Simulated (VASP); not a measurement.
# Mg (R-3m) in VASP: further runs, part 2 of 2

VASP 6.6.1. The steps go on from the part before.

## Step 3: Single point, PBE

This run uses another cell than the first one, of 21.65 Å³/atom.

File INCAR:

```
PREC = Accurate ; ENCUT = 520
EDIFF = 1E-7 ; ISMEAR = -1
SIGMA = 0.05 ; LREAL = False
LASPH = True ; NELM = 60
ALGO = Normal ; ISIF = 2
LWAVE = False ; LCHARG = False
GGA = PE ; NBANDS = 10
```

File KPOINTS:

```
Automatic mesh
0
Gamma
  10 10 10
```

File POSCAR:

```
Mg
1.0
    1.5711687794      0.9071147178      7.5958121736
   -1.5711687794      0.9071147178      7.5958121736
    0.0000000000     -1.8142294354      7.5958121736
Mg
3
Direct
    0.7780644100      0.7780644100      0.7780644100
    0.2219355900      0.2219355900      0.2219355900
    0.0000000000      0.0000000000      0.0000000000
```

Potentials or basis: VASP PAW PBE potentials, release 64 (Mg).

Started as:

```bash
$ cat potpaw_PBE.64/Mg/POTCAR > POTCAR
$ mpirun -np 1 vasp_std > vasp.out
```

OUTCAR:

```text
PREC = Accurate
   ENCUT = 520
   EDIFF = 1E-7
   ISMEAR = -1
   LREAL = False
   LASPH = True
   NELM = 60
   ISIF = 2
   GGA = PE

 ion  position               nearest neighbor table
   1  0.778  0.778  0.778-   2 3.10   2 3.10   2 3.10   3 3.12   3 3.12   3 3.12
   2  0.222  0.222  0.222-   1 3.10   1 3.10   1 3.10   3 3.12   3 3.12   3 3.12
   3  0.000  0.000  0.000-   1 3.12   2 3.12   1 3.12   1 3.12   2 3.12   2 3.12

  LATTYP: Found a trigonal (rhomboedric) cell.
 ALAT       =     7.8094680370
 COS(alpha) =     0.9190470325

  Lattice vectors:

 A1 = (   1.5711687794,   0.9071147178,   7.5958121736)
 A2 = (  -1.5711687794,   0.9071147178,   7.5958121736)
 A3 = (   0.0000000000,  -1.8142294354,   7.5958121736)

Analysis of symmetry for initial positions (statically):
=====================================================================
 Subroutine PRICEL returns:
 Original cell was already a primitive cell.

 Routine SETGRP: Setting up the symmetry group for a
 trigonal (rhombohedral) supercell.

 Subroutine GETGRP returns: Found 12 space group operations
 (whereof 12 operations were pure point group operations)
 out of a pool of 12 trial point group operations.

The static configuration has the point symmetry D_3d.

Analysis of symmetry for dynamics (positions and initial velocities):
=====================================================================
 Subroutine PRICEL returns:
 Original cell was already a primitive cell.

 Routine SETGRP: Setting up the symmetry group for a
 trigonal (rhombohedral) supercell.

 Subroutine GETGRP returns: Found 12 space group operations
 (whereof 12 operations were pure point group operations)
 out of a pool of 12 trial point group operations.

The dynamic configuration has the point symmetry D_3d.

 Subroutine INISYM returns: Found 12 space group operations
 (whereof 12 operations are pure point group operations),
 and found     1 'primitive' translations

[... 123 lines left out ...]
   AEXX    =    0.0000 exact exchange contribution
   IVDW    =     0    specifies the selected vdW correction
   LEPSILON=     F    determine dielectric tensor
   LRPA    =     F    only Hartree local field effects (RPA)
 non-spin polarized calculation
  energy-cutoff  :      520.00
  volume of cell :       64.95
 maximum number of plane-waves:      1766
 NGX is ok and might be reduce to    60

 number of electron       6.0000000 magnetization

 Free energy of the ion-electron system (eV)
  ---------------------------------------------------
  ext. energy  EPLUGINS =         0.00000000
  ---------------------------------------------------
  free energy    TOTEN  =        -4.47768107 eV

  energy without entropy =       -4.46510725  energy(sigma->0) =       -4.47139416

 E-fermi :   2.9875     XC(G=0):  -8.6740

 val. band max:        2.9866572971   @ k =  -0.2000   0.5000   0.1000
 cond. band min:       3.0124226974   @ k =  -0.2000   0.5000   0.2000
 fundamental gap:      0.0257654003
 Fermi energy:         2.9874719506

 k-point     1 :       0.0000    0.0000    0.0000
  band No.  band energies     occupation
      1      -4.2417      2.00000
      2      -1.6714      2.00000
      3      -1.6523      2.00000
      4       5.7599      0.00000
      5       5.7649      0.00000
      6      14.3652      0.00000
      7      14.3652      0.00000
      8      14.5511      0.00000
      9      14.5531      0.00000
     10      14.7485      0.00000
[... 287 lines left out ...]
 k-point    24 :       0.4000    0.3000   -0.0000
  band No.  band energies     occupation
      1      -1.4914      2.00000
      2      -0.1508      2.00000
      3       2.1116      2.00000
      4       4.6090      0.00000
      5       4.9517      0.00000
      6       6.1630      0.00000
      7       8.0049      0.00000
      8       9.0896      0.00000
      9       9.8083      0.00000
     10      10.3026      0.00000

 [... further k-points ...]

------------------------ aborting loop because EDIFF is reached ----------------------------------------

  FORCE on cell =-STRESS in cart. coord.  units (eV):
  Direction    XX          YY          ZZ          XY          YZ          ZX
  --------------------------------------------------------------------------------------
  -------------------------------------------------------------------------------------
  Total        0.7565267      0.7565267      1.3726864      0.0000000      0.0000000      0.0000000
  in kB       18.6605440     18.6605440     33.8587861      0.0000000      0.0000000      0.0000000
  external PRESSURE =      23.7266247 kB  Pullay stress =       0.0000000 kB

 VOLUME and BASIS-vectors are now :
 -----------------------------------------------------------------------------
  energy-cutoff  :      520.00
  volume of cell :       64.95
      direct lattice vectors                 reciprocal lattice vectors
     1.571168779  0.907114718  7.595812174     0.318234429  0.183732733  0.043883830
    -1.571168779  0.907114718  7.595812174    -0.318234429  0.183732733  0.043883830
     0.000000000 -1.814229435  7.595812174     0.000000000 -0.367465467  0.043883830

 POSITION                                       TOTAL-FORCE (eV/Angst)
 -----------------------------------------------------------------------------------
      0.00000      0.00000     17.73009         0.000000     -0.000000     -0.020551
      0.00000      0.00000      5.05734         0.000000      0.000000      0.020551
      0.00000      0.00000      0.00000         0.000000      0.000000      0.000000
 -----------------------------------------------------------------------------------
    total drift:                                0.000000      0.000000     -0.000000

  FREE ENERGIE OF THE ION-ELECTRON SYSTEM (eV)
  ---------------------------------------------------
  free  energy   TOTEN  =        -4.4776810656 eV

  energy  without entropy=       -4.4651072456  energy(sigma->0) =       -4.47139416
```

OSZICAR:

```text
N       E                     dE             d eps       ncg     rms          rms(c)
DAV:   1     0.148835644179E+01    0.14884E+01   -0.20603E+03  2328   0.428E+02
DAV:   2    -0.436041908444E+01   -0.58488E+01   -0.56822E+01  3044   0.449E+01
DAV:   3    -0.449852185003E+01   -0.13810E+00   -0.13660E+00  3140   0.530E+00
DAV:   4    -0.449913494674E+01   -0.61310E-03   -0.61304E-03  2982   0.363E-01
DAV:   5    -0.449913926955E+01   -0.43228E-05   -0.43227E-05  2862   0.312E-02    0.115E+00
DAV:   6    -0.448890858792E+01    0.10231E-01   -0.84933E-04  2894   0.235E-01    0.734E-01
DAV:   7    -0.447767907298E+01    0.11230E-01   -0.30961E-03  2498   0.401E-01    0.380E-02
DAV:   8    -0.447768245956E+01   -0.33866E-05   -0.37659E-05  3242   0.329E-02    0.110E-02
DAV:   9    -0.447768072000E+01    0.17396E-05   -0.45295E-06  2828   0.108E-02    0.162E-03
DAV:  10    -0.447768113367E+01   -0.41368E-06   -0.97339E-08  2432   0.193E-03    0.380E-04
DAV:  11    -0.447768106561E+01    0.68067E-07   -0.29599E-09  1532   0.410E-04
   1 F= -.44776811E+01 E0= -.44713942E+01  d E =-.125738E-01
```

It took 4 min on 1 thread of Intel Xeon 8259CL, shared host; peak memory 0.49 GiB.

What came out:

```yaml
Free_energy: -4.4777 eV
Pressure: 2.4 GPa
Largest_force: 0.021 eV/Å
Band_gap_on_the_k_mesh: zero (bands 3 and 4 overlap by 1.72 eV)
```

Forces on the atoms (eV/Å):
```
Mg   0.000  0.000 -0.021
Mg   0.000  0.000  0.021
Mg   0.000  0.000  0.000
```

Levels at points of the mesh, in eV from the Fermi level:
```csv
k point,band 1,band 2,band 3,band 4,band 5,band 6,band 7
"(0.00, 0.00, 0.00)",-7.23,-4.66,-4.64,2.77,2.78,11.38,11.38
"(0.50, 0.00, 0.00)",-2.25,-2.18,-0.92,-0.13,0.96,1.27,5.78
"(0.50, 0.50, 0.00)",-2.05,-1.96,-1.45,-0.83,1.91,2.32,4.44
"(0.50, 0.50, 0.50)",-6.59,-6.56,-1.78,-1.21,8.00,8.02,11.21
```

## Step 4: Single point, PBE

This run uses another cell than the first one, of 22.10 Å³/atom.

File INCAR:

```
SYSTEM = Mg
PREC = Accurate
ENCUT = 520
EDIFF = 1E-7
ISMEAR = -1
SIGMA = 0.05
LREAL = .False.
LASPH = .True.
NELM = 80
ALGO = Normal
ISIF = 2
LWAVE = .False.
LCHARG = .False.
GGA = PE
NBANDS = 10
```

File KPOINTS:

```
Automatic mesh
0
Gamma
  10 10 10
  0 0 0
```

File POSCAR:

```
Mg
1.0
    1.5820047685      0.9133708790      7.6481987406
   -1.5820047685      0.9133708790      7.6481987406
    0.0000000000     -1.8267417580      7.6481987406
Mg
3
Direct
    0.7780644100      0.7780644100      0.7780644100
    0.2219355900      0.2219355900      0.2219355900
    0.0000000000      0.0000000000      0.0000000000
```

Started as:

```bash
$ cat potpaw_PBE.64/Mg/POTCAR > POTCAR
$ mpirun -np 1 vasp_std > vasp.out
```

Run time: 3.9 min. Hardware: 1 thread of Intel Xeon 8259CL, shared host; peak memory 0.49 GiB.

The run converged. Its results:

```
Free energy            : -4.4939 eV
Pressure               : 1.5 GPa
Largest force          : 0.019 eV/Å
Band gap on the k mesh : zero (bands 3 and 4 overlap by 1.72 eV)
```

Forces in eV/Å, atoms in the order of the input:
```
Mg   0.000  0.000 -0.019
Mg   0.000  0.000  0.019
Mg   0.000  0.000  0.000
```

Stress tensor (GPa, compression positive):
```
0.98 0.00 0.00
0.00 0.98 0.00
0.00 0.00 2.45
```

Levels at points of the mesh, in eV from the Fermi level:
```tsv
k point	band 1	band 2	band 3	band 4	band 5	band 6
(0.00, 0.00, 0.00)	-7.14	-4.60	-4.58	2.73	2.74	11.25
(0.50, 0.00, 0.00)	-2.21	-2.16	-0.90	-0.13	0.94	1.25
(0.50, 0.50, 0.00)	-2.02	-1.95	-1.43	-0.84	1.88	2.30
(0.50, 0.50, 0.50)	-6.51	-6.48	-1.75	-1.21	7.90	7.92
```

## Step 5: Single point, PBE

This run uses another cell than the first one, of 22.55 Å³/atom.

File INCAR:

```
SYSTEM = Mg
PREC = Accurate
ENCUT = 520
EDIFF = 1E-6
ISMEAR = -1
SIGMA = 0.05
LREAL = .FALSE.
LASPH = .TRUE.
NELM = 60
ALGO = Normal
ISIF = 2
LWAVE = .FALSE.
LCHARG = .FALSE.
GGA = PE
NBANDS = 10
```

File KPOINTS:

```
regular mesh
0
G
  10 10 10
  0 0 0
```

File POSCAR:

```
Mg
1.0
    1.5926943142      0.9195424911      7.6998773267
   -1.5926943142      0.9195424911      7.6998773267
    0.0000000000     -1.8390849821      7.6998773267
Mg
3
Direct
    0.7780644100      0.7780644100      0.7780644100
    0.2219355900      0.2219355900      0.2219355900
    0.0000000000      0.0000000000      0.0000000000
```

Started as:

```bash
$ cat potpaw_PBE.64/Mg/POTCAR > POTCAR
$ mpirun -np 1 vasp_std > vasp.out
```

It took 3.7 min on 1 thread of Intel Xeon 8259CL, shared host; peak memory 0.49 GiB.

The run converged. Its results:

```
Free energy            : -4.5028 eV
Pressure               : 0.7 GPa
Largest force          : 0.018 eV/Å
Band gap on the k mesh : zero (bands 3 and 4 overlap by 1.73 eV)
```

Forces in eV/Å, atoms in the order of the input:
```
Mg   0.000  0.000 -0.018
Mg   0.000  0.000  0.018
Mg   0.000  0.000  0.000
```

Stress tensor (GPa, compression positive):
```
0.18 0.00 0.00
0.00 0.18 0.00
0.00 0.00 1.61
```

Levels at points of the mesh, in eV from the Fermi level:
```csv
k point,band 1,band 2,band 3,band 4,band 5,band 6,band 7
"(0.00, 0.00, 0.00)",-7.05,-4.55,-4.53,2.70,2.70,11.12,11.12
"(0.50, 0.00, 0.00)",-2.18,-2.15,-0.89,-0.14,0.92,1.23,5.67
"(0.50, 0.50, 0.00)",-2.00,-1.93,-1.41,-0.84,1.85,2.28,4.31
"(0.50, 0.50, 0.50)",-6.43,-6.40,-1.72,-1.22,7.81,7.83,10.96
```

## Step 6: Overview

| cell | gap on the mesh (eV) | pressure (GPa) | largest force (eV/Å) |
| --- | --- | --- | --- |
| a = 7.755 Å, angles 23.2°, 3 atoms | none | 3.4 | 0.02 |
| a = 7.809 Å, angles 23.2°, 3 atoms | none | 2.4 | 0.02 |
| a = 7.863 Å, angles 23.2°, 3 atoms | none | 1.5 | 0.02 |
| a = 7.916 Å, angles 23.2°, 3 atoms | none | 0.7 | 0.02 |

Alike in all rows: task single point; level PBE; potentials or basis VASP PAW PBE potentials, release 64 (Mg); no spin polarisation; k mesh 10 × 10 × 10; cutoff (eV) 520; smearing fermi-dirac 0.05 eV.

Caveats: the cell stands under pressure (at least some runs).

Absolute energies hang on the potentials; compare differences alone.

The gap in the log of VASP goes by the Fermi energy; the results here count the filled bands.